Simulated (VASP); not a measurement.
Crystal: CuO.

```
CELL_PARAMETERS angstrom
0.00000 2.07335 2.07335
2.07335 0.00000 2.07335
2.07335 2.07335 0.00000
ATOMIC_POSITIONS crystal
Cu 0.02950 0.02810 0.90803
O 0.47050 0.47190 0.59197
```

Base run:

| Quantity | Value |
| --- | --- |
| Program | VASP 6.6.1 |
| Functional | BLYP |
| Potentials or basis | VASP PAW PBE potentials, release 64 (Cu, O) |
| Cutoff | 520 eV |
| k mesh | 11 × 11 × 11 |
| Occupations | fermi-dirac, width 0.05 eV |
| Spin | no spin polarisation |

Its results: band gap on the k mesh zero (an odd number of electrons rules out a gap without spin polarisation); pressure 45.1 GPa; largest force 1.629 eV/Å.

Problem. The run is repeated on the same cell with these changes: functional from BLYP to PBE. What comes out?

Solution. Band gap on the k mesh zero (an odd number of electrons rules out a gap without spin polarisation); pressure 35.9 GPa; largest force 1.529 eV/Å.

PBE binds more tightly than BLYP, so the same cell stands under less pressure.

Caveats: an odd number of electrons without spin polarisation forces a metal; a magnetic or distorted state may lie lower; semilocal functionals often make such compounds metallic where correlation or magnetic order opens a gap, which also shifts bond lengths; the stress differs along the axes, from 42 to 47 GPa (at least some runs); the PAW data sets were made with another functional, which shifts forces and pressure a little (at least some runs); the cell stands under pressure (at least some runs).

Wall times with 2 atoms in the input: PBE single point, 1.8 min; BLYP single point, 2 min. They ran on one MPI rank of Intel Xeon Platinum 8375C (Ice Lake). Launch command: `mpirun -np 1 vasp_std > vasp.out`. Each time covers all that its run computed. The hosts were shared with other jobs.
